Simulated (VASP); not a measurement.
Set up this calculation in VASP 6.6.1, as the native input.

```
Task                   : single point
Functional             : PBE
Potentials or basis    : VASP PAW PBE potentials, release 64 (Li_sv, O)
Cutoff                 : 750 eV
k mesh                 : 8 × 8 × 8
Occupations            : gaussian, width 0.05 eV
Spin                   : no spin polarisation
Dipole correction      : no
Further INCAR settings : ALGO = Normal; EDIFF = 1e-06; NBANDS = 13
```

The structure of Li2O lies in POSCAR:

```
Li2O
1.0
    0.0000000000      2.3239343750      2.3239343750
    2.3095000000      0.0144343750      2.3095000000
    2.3095000000      2.3095000000      0.0144343750
Li O
2 1
Direct
    0.2500000000      0.2500000000      0.2500000000
    0.7500000000      0.7500000000      0.7500000000
    0.0000000000      0.0000000000      0.0000000000
```

This cell differs from its parent crystal: strain +0.0125 x Voigt [0, 0, 0, 1, 0, 0].

The input as run:

INCAR

```
PREC     = Accurate       # precision mode
ENCUT    = 750            # plane-wave cutoff, eV
EDIFF    = 1E-6           # SCF threshold, eV
ISMEAR   = 0              # smearing method
SIGMA    = 0.05           # smearing width, eV
LREAL    = False          # projectors in reciprocal space
LASPH    = True           # aspherical terms in the spheres
NELM     = 120            # most SCF steps
ALGO     = Normal         # electronic algorithm
ISIF     = 2              # what is computed and relaxed
LWAVE    = False          # write WAVECAR
LCHARG   = False          # write CHGCAR
GGA      = PE             # functional
NBANDS   = 13             # bands
GGA_COMPAT= False
```

KPOINTS

```
Automatic mesh
0
Gamma
  8 8 8
```

Potentials or basis: VASP PAW PBE potentials, release 64 (Li_sv, O).

Launch:

```sh
$ cat potpaw_PBE.64/Li_sv/POTCAR potpaw_PBE.64/O/POTCAR > POTCAR
$ mpirun -np 1 vasp_std > vasp.out
```

Results of the run:

```yaml
Pressure: 0.1 GPa
Band_gap_on_the_k_mesh: 4.96 eV, indirect (least direct gap 5.25 eV)
```

Caveat: the cell differs from its parent crystal (strain +0.0125 x Voigt [0, 0, 0, 1, 0, 0]).

It took 59 s on 1 thread of Intel(R) Xeon(R) Platinum 8488C (Sapphire Rapids), with other jobs on the host, peak memory 0.18 GiB.
